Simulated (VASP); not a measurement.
# AlNi (Pm-3m) in VASP: single point with PBEsol+D3(BJ)

Aim: the single point of AlNi with PBEsol+D3(BJ).

All numbers are computed with VASP 6.6.1; they aren't measurements. Logs are shortened: lines on timing, memory, paths and dates and some standing lists are left out, and cuts for length are marked.

**1. The cell of the first run**

It takes space group Pm-3m (No. 221, cubic). The conventional cell has a = 2.881 Å, b = 2.881 Å, c = 2.881 Å, α = 90.00°, β = 90.00°, γ = 90.00°. Al (site symmetry m-3m) has 8 Ni at 2.50 Å and 6 Al at 2.88 Å within 3.3 Å. Ni (site symmetry m-3m) has 8 Al at 2.50 Å and 6 Ni at 2.88 Å within 3.3 Å.

**2. Single point, PBEsol+D3(BJ), collinear spin, ferromagnetic start**

INCAR reads:

```
SYSTEM = AlNi
PREC = Accurate
ENCUT = 600
EDIFF = 1E-6
ISMEAR = -1
SIGMA = 0.05
LREAL = .FALSE.
LASPH = .TRUE.
NELM = 200
ALGO = Normal
ISIF = 2
LWAVE = .FALSE.
LCHARG = .FALSE.
ISPIN = 2
MAGMOM = 0 2
LORBIT = 11
LMAXMIX = 4
GGA = PS
IVDW = 12
NBANDS = 18
GGA_COMPAT = .FALSE.
```

KPOINTS reads:

```
Automatic mesh
0
G
  10 10 10
  0 0 0
```

POSCAR reads:

```
AlNi
1.0
    2.8810000000      0.0000000000      0.0000000000
    0.0000000000      2.8810000000      0.0000000000
    0.0000000000      0.0000000000      2.8810000000
Al Ni
1 1
Direct
    0.0000000000      0.0000000000      0.0000000000
    0.5000000000      0.5000000000      0.5000000000
```

Potentials or basis: VASP PAW PBE potentials, release 64 (Al, Ni).

Launch:

```sh
$ cat potpaw_PBE.64/Al/POTCAR potpaw_PBE.64/Ni/POTCAR > POTCAR
$ mpirun -np 1 vasp_std > vasp.out
```

OUTCAR:

```text
SYSTEM = AlNi
   PREC = Accurate
   ENCUT = 600
   EDIFF = 1E-6
   ISMEAR = -1
   LREAL = .FALSE.
   LASPH = .TRUE.
   NELM = 200
   ISIF = 2
   ISPIN = 2
   LORBIT = 11
   GGA = PS
   IVDW = 12
 IVDW          = 12

 ion  position               nearest neighbor table
   1  0.000  0.000  0.000-   2 2.50   2 2.50   2 2.50   2 2.50   2 2.50   2 2.50   2 2.50   2 2.50

   2  0.500  0.500  0.500-   1 2.50   1 2.50   1 2.50   1 2.50   1 2.50   1 2.50   1 2.50   1 2.50

  LATTYP: Found a simple cubic cell.
 ALAT       =     2.8810000000

  Lattice vectors:

 A1 = (   2.8810000000,   0.0000000000,   0.0000000000)
 A2 = (   0.0000000000,   2.8810000000,   0.0000000000)
 A3 = (   0.0000000000,   0.0000000000,   2.8810000000)

Analysis of symmetry for initial positions (statically):
=====================================================================
 Subroutine PRICEL returns:
 Original cell was already a primitive cell.

 Routine SETGRP: Setting up the symmetry group for a
 simple cubic supercell.

 Subroutine GETGRP returns: Found 48 space group operations
 (whereof 48 operations were pure point group operations)
 out of a pool of 48 trial point group operations.

The static configuration has the point symmetry O_h .

Analysis of symmetry for dynamics (positions and initial velocities):
=====================================================================
 Subroutine PRICEL returns:
 Original cell was already a primitive cell.

 Routine SETGRP: Setting up the symmetry group for a
 simple cubic supercell.

 Subroutine GETGRP returns: Found 48 space group operations
 (whereof 48 operations were pure point group operations)
 out of a pool of 48 trial point group operations.

The dynamic configuration has the point symmetry O_h .

Analysis of structural, dynamic, and magnetic symmetry:
=====================================================================
 Subroutine PRICEL returns:
 Original cell was already a primitive cell.

 Routine SETGRP: Setting up the symmetry group for a
 simple cubic supercell.

 Subroutine GETGRP returns: Found 48 space group operations
 (whereof 48 operations were pure point group operations)
 out of a pool of 48 trial point group operations.

The overall configuration has the point symmetry O_h .

 Subroutine INISYM returns: Found 48 space group operations
 (whereof 48 operations are pure point group operations),
 and found     1 'primitive' translations

----------------------------------------------------------------------------------------

                                     Primitive cell

  volume of cell :      23.9128

  direct lattice vectors                    reciprocal lattice vectors
     2.881000000  0.000000000  0.000000000     0.347101701  0.000000000  0.000000000
     0.000000000  2.881000000  0.000000000     0.000000000  0.347101701  0.000000000
     0.000000000  0.000000000  2.881000000     0.000000000  0.000000000  0.347101701

  length of vectors
     2.881000000  2.881000000  2.881000000     0.347101701  0.347101701  0.347101701

  position of ions in fractional coordinates (direct lattice)
     0.000000000  0.000000000  0.000000000
     0.500000000  0.500000000  0.500000000

  ion indices of the primitive-cell ions
   primitive index   ion index
                 1           1
                 2           2

----------------------------------------------------------------------------------------

 KPOINTS: Automatic mesh

Automatic generation of k-mesh.
 Grid dimensions read from file:
 generate k-points for:   10   10   10

 Generating k-lattice:

  Cartesian coordinates                     Fractional coordinates (reciprocal lattice)
     0.034710170  0.000000000  0.000000000     0.100000000  0.000000000  0.000000000
     0.000000000  0.034710170  0.000000000     0.000000000  0.100000000  0.000000000
     0.000000000  0.000000000  0.034710170     0.000000000  0.000000000  0.100000000

  Length of vectors
     0.034710170  0.034710170  0.034710170

  Shift w.r.t. Gamma in fractional coordinates (k-lattice)
     0.000000000  0.000000000  0.000000000

 Subroutine IBZKPT returns following result:
 ===========================================

 Found     56 irreducible k-points:

 Following reciprocal coordinates:
            Coordinates               Weight
  0.000000  0.000000  0.000000      1.000000
  0.100000  0.000000  0.000000      6.000000
  0.200000  0.000000  0.000000      6.000000
  0.300000  0.000000  0.000000      6.000000
  0.400000  0.000000  0.000000      6.000000
  0.500000  0.000000  0.000000      3.000000
[... 16 lines left out ...]
  0.200000  0.100000  0.100000     24.000000
  0.300000  0.100000  0.100000     24.000000
 [... further k-points ...]
   k-points           NKPTS =     56   k-points in BZ     NKDIM =     56   number of bands    NBANDS=     18
   number of dos      NEDOS =    301   number of ions     NIONS =      2
   total plane-waves  NPLWV =  13824
   dimension x,y,z NGX =    24 NGY =   24 NGZ =   24
   dimension x,y,z NGXF=    48 NGYF=   48 NGZF=   48
   ions per type =               1   1
   NGX,Y,Z   is equivalent  to a cutoff of  13.85, 13.85, 13.85 a.u.
   NGXF,Y,Z  is equivalent  to a cutoff of  27.70, 27.70, 27.70 a.u.
 SYSTEM =  AlNi
   PREC   = accura    normal or accurate (medium, high low for compatibility)
   ISTART =      0    job   : 0-new  1-cont  2-samecut
   ICHARG =      2    charge: 1-file 2-atom 10-const
   ISPIN  =      2    spin polarized calculation?
   LNONCOLLINEAR =      F non collinear calculations
   LSORBIT =      F    spin-orbit coupling
   LASPH  =      T    aspherical Exc in radial PAW
   ENCUT  =  600.0 eV  44.10 Ry    6.64 a.u.   5.75  5.75  5.75*2*pi/ulx,y,z
   NELM   =    200;   NELMIN=  2; NELMDL= -5     # of ELM steps
   EDIFF  = 0.1E-05   stopping-criterion for ELM
   LREAL  =      F    real-space projection
   EDIFFG = 0.1E-04   stopping-criterion for IOM
   NSW    =      0    number of steps for IOM
   IBRION =     -1    ionic relax: 0-MD 1-quasi-New 2-CG
   NFREE  =      0    steps in history (QN), initial steepest desc. (CG)
   ISIF   =      2    stress and relaxation
   ISYM   =      2    0-nonsym 1-usesym 2-fastsym
   POTIM  = 0.5000    time-step for ionic-motion
   TEBEG  =    0.0;   TEEND  =   0.0 temperature during run
   PSTRESS=    0.0 pullay stress
   NELECT =      13.0000    total number of electrons
   NUPDOWN=      -1.0000    fix difference up-down
   EMIN   =  10.00;   EMAX   =-10.00  energy-range for DOS
   EFERMI =   0.00;   METHOD = LEGACY
   ISMEAR =    -1;   SIGMA  =   0.05  broadening in eV -4-tet -1-fermi 0-gaus
   EFERMI_NEDOS =   21; number of points for ismear=-14 and -15
   IALGO  =     38    algorithm
   IMIX   =      4    mixing-type and parameters
     AMIX     =   0.40;   BMIX     =  1.00
     AMIX_MAG =   1.60;   BMIX_MAG =  1.00
  volume/ion in A,a.u.               =      11.96        80.69
  Fermi-wavevector in a.u.,A,eV,Ry     =   1.336122  2.524904 24.289410  1.785221
  Thomas-Fermi vector in A             =   2.464773
   LORBIT       =     11    0 simple, 1 ext, 2 COOP (PROOUT), +10 PAW based schemes
   GGA     = PS    functional components
   LHFCALC =     F    Hartree Fock is set to
   AEXX    =    0.0000 exact exchange contribution
   IVDW    =    12    specifies the selected vdW correction
   LEPSILON=     F    determine dielectric tensor
   LRPA    =     F    only Hartree local field effects (RPA)
 spin polarized calculation
  energy-cutoff  :      600.00
  volume of cell :       23.91
 maximum number of plane-waves:       840
 NGX is ok and might be reduce to    24

 number of electron      13.0000015 magnetization      -0.0004800

 number of electron      13.0000015 magnetization       0.0005434

 Free energy of the ion-electron system (eV)
  ---------------------------------------------------
  ext. energy  EPLUGINS =         0.00000000
  ---------------------------------------------------
  free energy    TOTEN  =       -11.58935758 eV

  energy without entropy =      -11.58408455  energy(sigma->0) =      -11.58672107

 E-fermi :   9.9100     XC(G=0): -12.1660

 val. band max:        9.8938330433   @ k =   0.4000   0.4000   0.2000
 cond. band min:       9.9884568572   @ k =   0.4000   0.3000   0.2000
 fundamental gap:      0.0946238139
 Fermi energy:         9.9100350843

 spin component 1

 k-point     1 :       0.0000    0.0000    0.0000
  band No.  band energies     occupation
      1      -1.2341      1.00000
      2       6.6627      1.00000
      3       6.6627      1.00000
      4       8.3583      1.00000
      5       8.3583      1.00000
      6       8.3583      1.00000
[... 10 lines left out ...]
     17      33.2534      0.00000
     18      33.2534      0.00000

 k-point     2 :       0.1000    0.0000    0.0000
  band No.  band energies     occupation
      1      -1.0501      1.00000
      2       6.6456      1.00000
      3       6.7055      1.00000
      4       8.2800      1.00000
      5       8.2800      1.00000
      6       8.3667      1.00000
[... 10 lines left out ...]
     17      32.7342      0.00000
     18      34.0241      0.00000

 k-point     3 :       0.2000    0.0000    0.0000
  band No.  band energies     occupation
      1      -0.5031      1.00000
      2       6.4949      1.00000
      3       6.8199      1.00000
      4       8.0881      1.00000
      5       8.0881      1.00000
      6       8.3888      1.00000
[... 412 lines left out ...]
 k-point    23 :       0.2000    0.1000    0.1000
  band No.  band energies     occupation
      1      -0.1447      1.00000
      2       6.6076      1.00000
      3       6.8289      1.00000
      4       7.9844      1.00000
      5       8.0099      1.00000
      6       8.2389      1.00000
[... 10 lines left out ...]
     17      32.2345      0.00000
     18      35.1306      0.00000

 k-point    24 :       0.3000    0.1000    0.1000
  band No.  band energies     occupation
      1       0.7358      1.00000
      2       6.0502      1.00000
      3       6.9842      1.00000
      4       7.7659      1.00000
      5       7.8458      1.00000
      6       8.2719      1.00000
[... 10 lines left out ...]
     17      30.9079      0.00000
     18      35.1750      0.00000

 [... further k-points ...]

 spin component 2

 k-point     1 :       0.0000    0.0000    0.0000
  band No.  band energies     occupation
      1      -1.2342      1.00000
      2       6.6630      1.00000
      3       6.6630      1.00000
      4       8.3586      1.00000
      5       8.3586      1.00000
      6       8.3586      1.00000
[... 10 lines left out ...]
     17      33.2532      0.00000
     18      33.2532      0.00000

 k-point     2 :       0.1000    0.0000    0.0000
  band No.  band energies     occupation
      1      -1.0501      1.00000
      2       6.6459      1.00000
      3       6.7058      1.00000
      4       8.2803      1.00000
      5       8.2803      1.00000
      6       8.3670      1.00000
[... 10 lines left out ...]
     17      32.7342      0.00000
     18      34.0240      0.00000

 k-point     3 :       0.2000    0.0000    0.0000
  band No.  band energies     occupation
      1      -0.5032      1.00000
      2       6.4951      1.00000
      3       6.8202      1.00000
      4       8.0884      1.00000
      5       8.0884      1.00000
      6       8.3891      1.00000
[... 412 lines left out ...]
 k-point    23 :       0.2000    0.1000    0.1000
  band No.  band energies     occupation
      1      -0.1447      1.00000
      2       6.6078      1.00000
      3       6.8292      1.00000
      4       7.9848      1.00000
      5       8.0102      1.00000
      6       8.2392      1.00000
[... 10 lines left out ...]
     17      32.2344      0.00000
     18      35.1552      0.00000

 k-point    24 :       0.3000    0.1000    0.1000
  band No.  band energies     occupation
      1       0.7358      1.00000
      2       6.0503      1.00000
      3       6.9845      1.00000
      4       7.7662      1.00000
      5       7.8461      1.00000
      6       8.2722      1.00000
[... 10 lines left out ...]
     17      30.9079      0.00000
     18      35.1750      0.00000

 [... further k-points ...]

------------------------ aborting loop because EDIFF is reached ----------------------------------------

 Edisp (eV)   -0.81584

 E8    (eV) :    -0.5424

  FORCE on cell =-STRESS in cart. coord.  units (eV):
  Direction    XX          YY          ZZ          XY          YZ          ZX
  --------------------------------------------------------------------------------------
  -------------------------------------------------------------------------------------
  Total      -1.30323    -1.30323    -1.30323     0.00000    -0.00000     0.00000
  in kB     -87.31756   -87.31756   -87.31756     0.00000    -0.00000     0.00000
  external pressure =      -87.32 kB  Pullay stress =        0.00 kB

 VOLUME and BASIS-vectors are now :
 -----------------------------------------------------------------------------
  energy-cutoff  :      600.00
  volume of cell :       23.91
      direct lattice vectors                 reciprocal lattice vectors
     2.881000000  0.000000000  0.000000000     0.347101701  0.000000000  0.000000000
     0.000000000  2.881000000  0.000000000     0.000000000  0.347101701  0.000000000
     0.000000000  0.000000000  2.881000000     0.000000000  0.000000000  0.347101701

 POSITION                                       TOTAL-FORCE (eV/Angst)
 -----------------------------------------------------------------------------------
      0.00000      0.00000      0.00000         0.000000      0.000000      0.000000
      1.44050      1.44050      1.44050         0.000000      0.000000      0.000000
 -----------------------------------------------------------------------------------
    total drift:                                0.000000      0.000000     -0.000000

  FREE ENERGIE OF THE ION-ELECTRON SYSTEM (eV)
  ---------------------------------------------------
  free  energy   TOTEN  =       -12.4051968187 eV

  energy  without entropy=      -12.3999237904  energy(sigma->0) =      -12.40256030

 total charge

# of ion       s       p       d       tot
------------------------------------------
    1        0.383   0.412   0.000   0.795
    2        0.479   0.520   8.479   9.478
--------------------------------------------------
tot          0.862   0.932   8.479  10.273

 magnetization (x)

# of ion       s       p       d       tot
------------------------------------------
    1       -0.000  -0.000   0.000  -0.000
    2       -0.000  -0.000   0.000   0.000
--------------------------------------------------
tot         -0.000  -0.000   0.000   0.000
```

It took 23 s on 1 thread of Intel Xeon (Emerald Rapids), shared host; peak memory 0.19 GiB.

What came out:

- Free energy: -12.4052 eV
- Pressure: -8.7 GPa
- Net moment: 0.00 μB per cell
- Valence electrons inside the program's atomic spheres: Al 0.80; Ni 9.48
- Dispersion energy per atom: -0.408 eV

Levels at points of the mesh, in eV from the Fermi level:
Spin up:
| k point | band 4 | band 5 | band 6 | band 7 | band 8 | band 9 |
| --- | --- | --- | --- | --- | --- | --- |
| (0.00, 0.00, 0.00) | -1.55 | -1.55 | -1.55 | 5.48 | 5.48 | 5.48 |
| (0.50, 0.00, 0.00) | -2.26 | -2.26 | -1.46 | -0.66 | 8.29 | 9.98 |
| (0.50, 0.50, 0.00) | -2.89 | -2.09 | -2.09 | -1.02 | 1.45 | 2.49 |
| (0.50, 0.50, 0.50) | -1.00 | -1.00 | 1.97 | 1.97 | 1.97 | 3.71 |
Spin down:
```csv
k point,band 2,band 3,band 4,band 5,band 6,band 7,band 8,band 9,band 10,band 11
"(0.00, 0.00, 0.00)",-3.25,-3.25,-1.55,-1.55,-1.55,5.48,5.48,5.48,8.13,8.13
"(0.50, 0.00, 0.00)",-6.80,-2.77,-2.26,-2.26,-1.46,-0.66,8.29,9.98,9.98,10.89
"(0.50, 0.50, 0.00)",-3.39,-2.89,-2.89,-2.09,-2.09,-1.02,1.45,2.49,12.27,15.12
"(0.50, 0.50, 0.50)",-4.11,-4.11,-0.99,-0.99,1.97,1.97,1.97,3.71,4.46,4.46
```

Caveat: the cell stands under tension; the moments typed at the start vanished in this run; the PAW data sets were made with another functional, which shifts forces and pressure a little.
